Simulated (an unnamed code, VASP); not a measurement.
**One calculation of Al4AsN3, two programs**

File POSCAR:

```
Al4AsN3
1.0
   -2.3808706432      2.3808706432      4.5202561000
    2.3808706432     -2.3808706432      4.5202561000
    2.3808706432      2.3808706432     -4.5202561000
N Al As
3 4 1
Direct
    0.2500000000      0.7500000000      0.5000000000
    0.5000000000      0.5000000000      0.0000000000
    0.7500000000      0.2500000000      0.5000000000
    0.8546622929      0.4255040747      0.0000000000
    0.1453377071      0.1453377071      0.5708417819
    0.4255040747      0.8546622929      0.0000000000
    0.5744959253      0.5744959253      0.4291582181
    0.0000000000      0.0000000000      0.0000000000
```

INCAR.step1

```
PREC     = Accurate       # precision mode
ENCUT    = 520            # plane-wave cutoff, eV
EDIFF    = 1E-5           # SCF threshold, eV
ISMEAR   = 0              # smearing method
SIGMA    = 0.01           # smearing width, eV
LREAL    = F              # projectors in reciprocal space
LASPH    = T              # aspherical terms in the spheres
NELM     = 60             # most SCF steps
ALGO     = Normal         # electronic algorithm
ISIF     = 2              # what is computed and relaxed
LWAVE    = T              # write WAVECAR
LCHARG   = F              # write CHGCAR
GGA      = PE             # functional
NBANDS   = 26             # bands
KPAR     = 2
```

Contents of INCAR.step2:

```
PREC     = Accurate       # precision mode
ENCUT    = 520            # plane-wave cutoff, eV
EDIFF    = 1E-6           # SCF threshold, eV
ISMEAR   = 0              # smearing method
SIGMA    = 0.01           # smearing width, eV
LREAL    = F              # projectors in reciprocal space
LASPH    = T              # aspherical terms in the spheres
NELM     = 60             # most SCF steps
ALGO     = Normal         # electronic algorithm
ISIF     = 2              # what is computed and relaxed
LWAVE    = F              # write WAVECAR
LCHARG   = F              # write CHGCAR
GGA      = PE             # functional
LHFCALC  = T              # exact exchange
HFSCREEN = 0.2079         # screening, 1/A
PRECFOCK = Fast         
ISTART   = 1            
NBANDS   = 26             # bands
KPAR     = 2
```

The input KPOINTS:

```
regular mesh
0
Gamma
  4 4 4
```

Input for the unnamed code:

```yaml
crystal:
  lattice:
    - [-2.3808706432, 2.3808706432, 4.5202561]
    - [2.3808706432, -2.3808706432, 4.5202561]
    - [2.3808706432, 2.3808706432, -4.5202561]
  atoms:
    - { symbol: "N", position: [0.25, 0.75, 0.5] }
    - { symbol: Al, position: [0.8546622929, 0.4255040747, 0.0] }
    - { symbol: "N", position: [0.5, 0.5, 0.0] }
    - { symbol: Al, position: [0.1453377071, 0.1453377071, 0.5708417819] }
    - { symbol: "N", position: [0.75, 0.25, 0.5] }
    - { symbol: Al, position: [0.4255040747, 0.8546622929, 0.0] }
    - { symbol: As, position: [0.0, 0.0, 0.0] }
    - { symbol: Al, position: [0.5744959253, 0.5744959253, 0.4291582181] }
kpoints:
  mp_grid: { grid: [4, 4, 4] }
  band_path:
    path:
      - [0.0, 0.0, 0.0]
      - [0.0, 0.0, 0.5]
      - [0.25, 0.25, 0.25]
      - [0.0, 0.5, 0.0]
      - [0.5, 0.5, -0.5]
      - [0.3193562378, 0.6806437622, -0.3193562378]
      - [-0.3193562378, 0.3193562378, 0.3193562378]
      - [-0.1387124756, 0.1387124756, 0.5]
      - [0.5, 0.5, -0.1387124756]
    npoints: 1
hamiltonian:
  xc: hse06
scf:
  occupations: { method: fixed }
  n_extra_bands: 6
output:
  forces: true
  stress: true
  eigenvalues: true
  write_density: true
  write_potential: true
  elf: true
  volumetric_format: npy
```

Alike in both runs: task single point; functional HSE06; k mesh 4 × 4 × 4; no spin polarisation.

|  | VASP | unnamed code |
| --- | --- | --- |
| version | VASP 6.6.1 | unnamed code |
| potentials or method | VASP PAW PBE potentials, release 64 (N, Al, As) | plane waves, PAW |
| plane-wave cutoff (eV) | 520 | 420 |
| occupations | gaussian, width 0.01 eV | fixed |
| valence electrons in the cell | 32 | 42 |

The unnamed code gave:

| Property | Result |
| --- | --- |
| gap on the k mesh at the Fermi level (eV) | 1.38 |
| pressure (GPa) | -0.5 |
| rms of the force components (eV/Å) | 0.035 |

Problem. What did VASP give for the same quantities?

Solution. gap on the k mesh at the Fermi level (eV): 1.38; pressure (GPa): -0.6; rms of the force components (eV/Å): 0.025.

VASP's potentials hold 32 valence electrons a cell and the unnamed code's 42, so a difference there can come from the potentials and not from the codes. The unnamed code's warnings: stress exchange threshold loose, stress scf threshold loose.

The k mesh is coarse, so the values compare programs but aren't converged.

How long it took:

|  | unnamed code | VASP |
| --- | --- | --- |
| wall time | 56 s | not given |
| run on | 2 threads | 2 cores (one MPI rank each) |
| processor | AMD EPYC 7R13 (Zen 3) | AMD EPYC 7R13 (Zen 3) |
| GPUs | 1 NVIDIA H100 GPU | none |
| launch command | not recorded | `mpirun -np 2 vasp_std > vasp.out` |

Each run was timed once on a shared host, so it is rough. A time includes anything else that the run computed. The unnamed code was a development build.
